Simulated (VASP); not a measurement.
# ScTaN (P-3m1) in VASP: a series of runs

Aim: see how the results for ScTaN move with the level of theory and the settings. Levels: r2SCAN+U, LDA, r2SCAN. Tasks: single point, relaxation of cell and atoms.

All numbers are computed with VASP 6.6.1; they aren't measurements. Logs are shortened: lines on timing, memory, paths and dates and some standing lists are left out, and cuts for length are marked.

## Step 1: The cell of the first run

Symmetry: P-3m1, No. 164, trigonal system. Conventional cell: a = 3.085 Å, b = 3.085 Å, c = 10.340 Å, α = 90.00°, β = 90.00°, γ = 120.00°. Within 2.9 Å of Ta (site symmetry 3m) lie 3 N at 2.20 Å. Within 4.4 Å of Sc (site symmetry -3m) lie 6 Sc at 3.09 Å and 12 Ta at 3.10 to 4.38 Å and 6 N at 4.22 Å. Sc (site symmetry -3m) has 6 N at 2.23 Å within 2.9 Å. Within 2.9 Å of N (site symmetry 3m) lie 3 Ta at 2.20 Å and 3 Sc at 2.23 Å.

## Step 2: Single point, r2SCAN+U

POSCAR

```
ScTaN
1.0
    3.0850655424      0.0000000000      0.0000000000
   -1.5425327712      2.6717451321      0.0000000000
    0.0000000000      0.0000000000     10.3401360000
Ta Sc N
2 2 2
Direct
    0.3333333333      0.6666666667      0.2456310000
    0.6666666667      0.3333333333      0.7543690000
    0.0000000000      0.0000000000      0.0000000000
    0.0000000000      0.0000000000      0.5000000000
    0.3333333333      0.6666666667      0.6298410000
    0.6666666667      0.3333333333      0.3701590000
```

INCAR.step1

```
PREC = Accurate ; ENCUT = 770
ISMEAR = -1 ; SIGMA = 0.05
LREAL = False ; LASPH = True
NELM = 200 ; LMAXMIX = 4
LDAU = True ; LDAUTYPE = 2
LDAUL = 2 2 -1 ; LDAUU = 8 8 0
LDAUJ = 0 0 0 ; NBANDS = 38
GGA = PE ; ALGO = Normal
EDIFF = 1E-5 ; LWAVE = True
LCHARG = False ; GGA_COMPAT = False
```

INCAR.step2

```
PREC = Accurate ; ENCUT = 770
EDIFF = 1E-6 ; ISMEAR = -1
SIGMA = 0.05 ; LREAL = False
LASPH = True ; NELM = 200
ALGO = Normal ; ISIF = 2
LWAVE = False ; LCHARG = False
LMAXMIX = 4 ; LDAU = True
LDAUTYPE = 2 ; LDAUL = 2 2 -1
LDAUU = 8 8 0 ; LDAUJ = 0 0 0
LDAUPRINT = 1 ; METAGGA = R2SCAN
LMIXTAU = True ; NBANDS = 38
ISTART = 1 ; GGA_COMPAT = False
```

KPOINTS

```
Automatic mesh
0
Gamma
  10 10 3
```

Potentials or basis: VASP PAW PBE potentials, release 64 (Ta_sv_GW, Sc_sv, N).

On the command line:

```
$ cat potpaw_PBE.64/Ta_sv_GW/POTCAR potpaw_PBE.64/Sc_sv/POTCAR potpaw_PBE.64/N/POTCAR > POTCAR
$ cp INCAR.step1 INCAR
$ mpirun -np 1 vasp_std > vasp.out
$ cp INCAR.step2 INCAR
$ mpirun -np 1 vasp_std > vasp.out
```

OUTCAR:

```text
PREC = Accurate
   ENCUT = 770
   EDIFF = 1E-6
   ISMEAR = -1
   LREAL = False
   LASPH = True
   NELM = 200
   ISIF = 2
   METAGGA = R2SCAN
   ISTART = 1

 ion  position               nearest neighbor table
   1  0.333  0.667  0.246-   6 2.20   6 2.20   6 2.20   3 3.10   3 3.10   3 3.10   4 3.18   4 3.18
                             4 3.18
   2  0.667  0.333  0.754-   5 2.20   5 2.20   5 2.20   3 3.10   3 3.10   3 3.10   4 3.18   4 3.18
                             4 3.18
   3  0.000  0.000  0.000-   1 3.10   2 3.10   2 3.10   1 3.10   2 3.10   1 3.10
   4  0.000  0.000  0.500-   5 2.23   6 2.23   6 2.23   5 2.23   6 2.23   5 2.23   1 3.18   2 3.18
                             1 3.18   2 3.18   2 3.18   1 3.18
   5  0.333  0.667  0.630-   2 2.20   2 2.20   2 2.20   4 2.23   4 2.23   4 2.23
   6  0.667  0.333  0.370-   1 2.20   1 2.20   1 2.20   4 2.23   4 2.23   4 2.23

  LATTYP: Found a hexagonal cell.
 ALAT       =     3.0850655424
 C/A-ratio  =     3.3516746591

  Lattice vectors:

 A1 = (   3.0850655424,   0.0000000000,   0.0000000000)
 A2 = (  -1.5425327712,   2.6717451321,   0.0000000000)
 A3 = (   0.0000000000,   0.0000000000,  10.3401360000)

Analysis of symmetry for initial positions (statically):
=====================================================================
 Subroutine PRICEL returns:
 Original cell was already a primitive cell.

 Routine SETGRP: Setting up the symmetry group for a
 hexagonal supercell.

 Subroutine GETGRP returns: Found 12 space group operations
 (whereof 12 operations were pure point group operations)
 out of a pool of 24 trial point group operations.

The static configuration has the point symmetry D_3d.

Analysis of symmetry for dynamics (positions and initial velocities):
=====================================================================
 Subroutine PRICEL returns:
 Original cell was already a primitive cell.

 Routine SETGRP: Setting up the symmetry group for a
 hexagonal supercell.

 Subroutine GETGRP returns: Found 12 space group operations
 (whereof 12 operations were pure point group operations)
 out of a pool of 24 trial point group operations.

The dynamic configuration has the point symmetry D_3d.

 Subroutine INISYM returns: Found 12 space group operations
 (whereof 12 operations are pure point group operations),
 and found     1 'primitive' translations

----------------------------------------------------------------------------------------

                                     Primitive cell

  volume of cell :      85.2287

  direct lattice vectors                    reciprocal lattice vectors
     3.085065542  0.000000000  0.000000000     0.324142222  0.187143599  0.000000000
    -1.542532771  2.671745132  0.000000000     0.000000000  0.374287198  0.000000000
     0.000000000  0.000000000 10.340136000     0.000000000  0.000000000  0.096710527

  length of vectors
     3.085065542  3.085065542 10.340136000     0.374287198  0.374287198  0.096710527

  position of ions in fractional coordinates (direct lattice)
     0.333333333  0.666666667  0.245631000
     0.666666667  0.333333333  0.754369000
     0.000000000  0.000000000  0.000000000
     0.000000000  0.000000000  0.500000000
     0.333333333  0.666666667  0.629841000
     0.666666667  0.333333333  0.370159000

  ion indices of the primitive-cell ions
   primitive index   ion index
                 1           1
                 2           2
[... 36 lines left out ...]
  0.300000  0.000000  0.000000      6.000000
  0.400000  0.000000  0.000000      6.000000
  0.500000  0.000000  0.000000      3.000000
[... 16 lines left out ...]
  0.000000  0.400000  0.333333      6.000000
  0.500000  0.000000  0.333333      6.000000
 [... further k-points ...]
   k-points           NKPTS =     36   k-points in BZ     NKDIM =     36   number of bands    NBANDS=     38
   number of dos      NEDOS =    301   number of ions     NIONS =      6
   total plane-waves  NPLWV =  75264
   dimension x,y,z NGX =    28 NGY =   28 NGZ =   96
   dimension x,y,z NGXF=    56 NGYF=   56 NGZF=  192
   ions per type =               2   2   2
   NGX,Y,Z   is equivalent  to a cutoff of  15.09, 15.09, 15.43 a.u.
   NGXF,Y,Z  is equivalent  to a cutoff of  30.18, 30.18, 30.87 a.u.
 SYSTEM =  unknown system
   PREC   = accura    normal or accurate (medium, high low for compatibility)
   ISTART =      1    job   : 0-new  1-cont  2-samecut
   ICHARG =      0    charge: 1-file 2-atom 10-const
   ISPIN  =      1    spin polarized calculation?
   LNONCOLLINEAR =      F non collinear calculations
   LSORBIT =      F    spin-orbit coupling
   LASPH  =      T    aspherical Exc in radial PAW
   ENCUT  =  770.0 eV  56.59 Ry    7.52 a.u.   6.98  6.98 23.40*2*pi/ulx,y,z
   NELM   =    200;   NELMIN=  2; NELMDL=  0     # of ELM steps
   EDIFF  = 0.1E-05   stopping-criterion for ELM
   LREAL  =      F    real-space projection
   EDIFFG = 0.1E-04   stopping-criterion for IOM
   NSW    =      0    number of steps for IOM
   IBRION =     -1    ionic relax: 0-MD 1-quasi-New 2-CG
   NFREE  =      0    steps in history (QN), initial steepest desc. (CG)
   ISIF   =      2    stress and relaxation
   ISYM   =      2    0-nonsym 1-usesym 2-fastsym
   POTIM  = 0.5000    time-step for ionic-motion
   TEBEG  =    0.0;   TEEND  =   0.0 temperature during run
   PSTRESS=    0.0 pullay stress
   NELECT =      58.0000    total number of electrons
   NUPDOWN=      -1.0000    fix difference up-down
   EMIN   =  10.00;   EMAX   =-10.00  energy-range for DOS
   EFERMI =   0.00;   METHOD = LEGACY
   ISMEAR =    -1;   SIGMA  =   0.05  broadening in eV -4-tet -1-fermi 0-gaus
   EFERMI_NEDOS =   21; number of points for ismear=-14 and -15
   IALGO  =     38    algorithm
   IMIX   =      4    mixing-type and parameters
     AMIX     =   0.40;   BMIX     =  1.00
     AMIX_MAG =   1.60;   BMIX_MAG =  1.00
  volume/ion in A,a.u.               =      14.20        95.86
  Fermi-wavevector in a.u.,A,eV,Ry     =   1.439977  2.721162 28.212146  2.073534
  Thomas-Fermi vector in A             =   2.558773
   LORBIT       =      0    0 simple, 1 ext, 2 COOP (PROOUT), +10 PAW based schemes
 LDA+U is selected, type is set to LDAUTYPE =  2
   angular momentum for each species LDAUL =     2    2   -1
   U (eV)           for each species LDAUU =   8.0  8.0  0.0
   J (eV)           for each species LDAUJ =   0.0  0.0  0.0
   METAGGA = R2SCAN    functional components
   LHFCALC =     F    Hartree Fock is set to
   AEXX    =    0.0000 exact exchange contribution
   IVDW    =     0    specifies the selected vdW correction
   LEPSILON=     F    determine dielectric tensor
   LRPA    =     F    only Hartree local field effects (RPA)
 non-spin polarized calculation
  energy-cutoff  :      770.00
  volume of cell :       85.23
 maximum number of plane-waves:      4152
   NGX = 13   NGY = 13   NGZ = 47

atom =   1  type =  1  l = 2

 onsite density matrix

spin component  1
[... 116 lines left out ...]
  o =  0.0580  v =  0.0000 -0.0000  1.0000  0.0000 -0.0000  0.0000  0.0000  0.0000  0.0000  0.0000      0.0000  0.0000  0.0000  0.0000  0.0000  0.0000  0.0000  0.0000  0.0000  0.0000
  o =  0.0580  v =  0.0000  0.0000  0.0000  0.0000  0.0000  0.0000 -0.0000  1.0000  0.0000 -0.0000      0.0000  0.0000  0.0000  0.0000  0.0000  0.0000  0.0000  0.0000  0.0000  0.0000
  o =  0.0614  v = -0.7631 -0.0000  0.0000 -0.6463 -0.0000  0.0000  0.0000  0.0000  0.0000  0.0000      0.0000  0.0000  0.0000  0.0000  0.0000  0.0000  0.0000  0.0000  0.0000  0.0000
  o =  0.0614  v =  0.0000  0.0000  0.0000  0.0000  0.0000 -0.7631 -0.0000  0.0000 -0.6463 -0.0000      0.0000  0.0000  0.0000  0.0000  0.0000  0.0000  0.0000  0.0000  0.0000  0.0000
  o =  0.0614  v = -0.0000  0.6463  0.0000 -0.0000  0.7631  0.0000  0.0000  0.0000  0.0000  0.0000      0.0000  0.0000  0.0000  0.0000  0.0000  0.0000  0.0000  0.0000  0.0000  0.0000
  o =  0.0614  v =  0.0000  0.0000  0.0000  0.0000  0.0000 -0.0000  0.6463  0.0000 -0.0000  0.7631      0.0000  0.0000  0.0000  0.0000  0.0000  0.0000  0.0000  0.0000  0.0000  0.0000
  o =  0.1155  v =  0.6463  0.0000 -0.0000 -0.7631  0.0000  0.0000  0.0000  0.0000  0.0000  0.0000      0.0000  0.0000  0.0000  0.0000  0.0000  0.0000  0.0000  0.0000  0.0000  0.0000
  o =  0.1155  v =  0.0000  0.0000  0.0000  0.0000  0.0000  0.6463  0.0000 -0.0000 -0.7631  0.0000      0.0000  0.0000  0.0000  0.0000  0.0000  0.0000  0.0000  0.0000  0.0000  0.0000
  o =  0.1155  v =  0.0000 -0.7631  0.0000 -0.0000  0.6463  0.0000  0.0000  0.0000  0.0000  0.0000      0.0000  0.0000  0.0000  0.0000  0.0000  0.0000  0.0000  0.0000  0.0000  0.0000
  o =  0.1155  v =  0.0000  0.0000  0.0000  0.0000  0.0000  0.0000 -0.7631  0.0000 -0.0000  0.6463      0.0000  0.0000  0.0000  0.0000  0.0000  0.0000  0.0000  0.0000  0.0000  0.0000

 number of electron      58.0000000 magnetization

 Free energy of the ion-electron system (eV)
  ---------------------------------------------------
  ext. energy  EPLUGINS =         0.00000000
  ---------------------------------------------------
  free energy    TOTEN  =      -130.59768608 eV

  energy without entropy =     -130.56333302  energy(sigma->0) =     -130.58050955

 E-fermi :   9.5255     XC(G=0): -13.1144

 val. band max:        9.5175892816   @ k =   0.3000   0.0000   0.3333
 cond. band min:       9.5334086203   @ k =   0.0000   0.0000   0.3333
 fundamental gap:      0.0158193387
 Fermi energy:         9.5254995799

 k-point     1 :       0.0000    0.0000    0.0000
  band No.  band energies     occupation
      1     -62.4790      2.00000
      2     -62.4790      2.00000
      3     -44.3072      2.00000
      4     -43.3264      2.00000
      5     -28.1357      2.00000
      6     -28.1231      2.00000
[... 973 lines left out ...]
     37      14.6956      0.00000
     38      15.1909      0.00000

 [... further k-points ...]

------------------------ aborting loop because EDIFF is reached ----------------------------------------

  FORCE on cell =-STRESS in cart. coord.  units (eV):
  Direction    XX          YY          ZZ          XY          YZ          ZX
  --------------------------------------------------------------------------------------
  -------------------------------------------------------------------------------------
  Total       13.2692275     13.2692275     12.6422217      0.0000000      0.0000000      0.0000000
  in kB      249.4425565    249.4425565    237.6557416      0.0000000      0.0000000      0.0000000
  external PRESSURE =     245.5136182 kB  Pullay stress =       0.0000000 kB

 VOLUME and BASIS-vectors are now :
 -----------------------------------------------------------------------------
  energy-cutoff  :      770.00
  volume of cell :       85.23
      direct lattice vectors                 reciprocal lattice vectors
     3.085065542  0.000000000  0.000000000     0.324142222  0.187143599  0.000000000
    -1.542532771  2.671745132  0.000000000     0.000000000  0.374287198  0.000000000
     0.000000000  0.000000000 10.340136000     0.000000000  0.000000000  0.096710527

 POSITION                                       TOTAL-FORCE (eV/Angst)
 -----------------------------------------------------------------------------------
     -0.00000      1.78116      2.53986         0.000000      0.000000     -0.915533
      1.54253      0.89058      7.80028        -0.000000     -0.000000      0.915533
      0.00000      0.00000      0.00000         0.000000      0.000000     -0.000000
      0.00000      0.00000      5.17007         0.000000      0.000000     -0.000000
     -0.00000      1.78116      6.51264         0.000000      0.000000     -0.528103
      1.54253      0.89058      3.82749         0.000000      0.000000      0.528103
 -----------------------------------------------------------------------------------
    total drift:                                0.000000     -0.000000      0.000000

  FREE ENERGIE OF THE ION-ELECTRON SYSTEM (eV)
  ---------------------------------------------------
  free  energy   TOTEN  =      -130.5976860769 eV

  energy  without entropy=     -130.5633330179  energy(sigma->0) =     -130.58050955
```

Wall time 9.3 min (1 thread of Intel Xeon 6975P-C (Granite Rapids), shared host); peak memory 0.42 GiB.

Results:

```
Free energy            : -130.5977 eV
Pressure               : 24.6 GPa
Largest force          : 0.916 eV/Å
Band gap on the k mesh : zero (bands 29 and 30 overlap by 1.68 eV)
```

Forces in eV/Å, atoms in the order of the input:
```
Ta   0.000  0.000 -0.916
Ta   0.000  0.000  0.916
Sc   0.000  0.000  0.000
Sc   0.000  0.000  0.000
N    0.000  0.000 -0.528
N    0.000  0.000  0.528
```

Eigenvalues of the final occupation matrices:
```csv
site,spin,trace,eigenvalues
site 1 d,1,0.94,0.13 0.13 0.20 0.20 0.28
site 1 d,2,0.94,0.13 0.13 0.20 0.20 0.28
site 2 d,1,0.94,0.13 0.13 0.20 0.20 0.28
site 2 d,2,0.94,0.13 0.13 0.20 0.20 0.28
site 3 d,1,0.32,0.04 0.04 0.05 0.10 0.10
site 3 d,2,0.32,0.04 0.04 0.05 0.10 0.10
site 4 d,1,0.41,0.06 0.06 0.06 0.12 0.12
site 4 d,2,0.41,0.06 0.06 0.06 0.12 0.12
```

Caveat: the cell stands under pressure; the PAW data sets were made with another functional, which shifts forces and pressure a little; spin-orbit coupling is left out, which moves the levels of the heavy elements; U without spin polarisation on a metal has little footing.

(Continued in part 2 of 2.)

The gap in the log of VASP goes by the Fermi energy; the results here count the filled bands.